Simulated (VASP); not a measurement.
LuZn, 2 atoms in the cell. It takes space group Pm-3m (No. 221, cubic). The conventional cell has a = 3.625 Å, b = 3.625 Å, c = 3.625 Å, α = 90.00°, β = 90.00°, γ = 90.00°. Lu (site symmetry m-3m) has 8 Zn at 3.14 Å and 6 Lu at 3.63 Å within 4.1 Å. Within 4.1 Å of Zn (site symmetry m-3m) lie 8 Lu at 3.14 Å and 6 Zn at 3.63 Å. 

```yaml
Program: VASP 6.6.1
Task: single point
Functional: PBEsol
Potentials_or_basis: VASP PAW PBE potentials, release 64 (Lu, Zn)
Cutoff: 600 eV
k_mesh: 8 × 8 × 8
Occupations: fermi-dirac, width 0.15 eV
Spin: no spin polarisation
Dipole_correction: no
Further_INCAR_settings: ALGO = Normal; EDIFF = 1e-06; NBANDS = 26
```

Potentials or basis: VASP PAW PBE potentials, release 64 (Lu, Zn).

Command:

```sh
$ cat potpaw_PBE.64/Lu/POTCAR potpaw_PBE.64/Zn/POTCAR > POTCAR
$ mpirun -np 1 vasp_std > vasp.out
```

Hardware: 1 thread of Intel(R) Xeon(R) Processor (Emerald Rapids), on a shared host.

Task: How long does it take, and how much memory?

Result: Run time: 43 s on 1 thread of Intel(R) Xeon(R) Processor (Emerald Rapids), on a shared host, peak memory 0.22 GiB. Counts: scf iterations 12, k points 35.
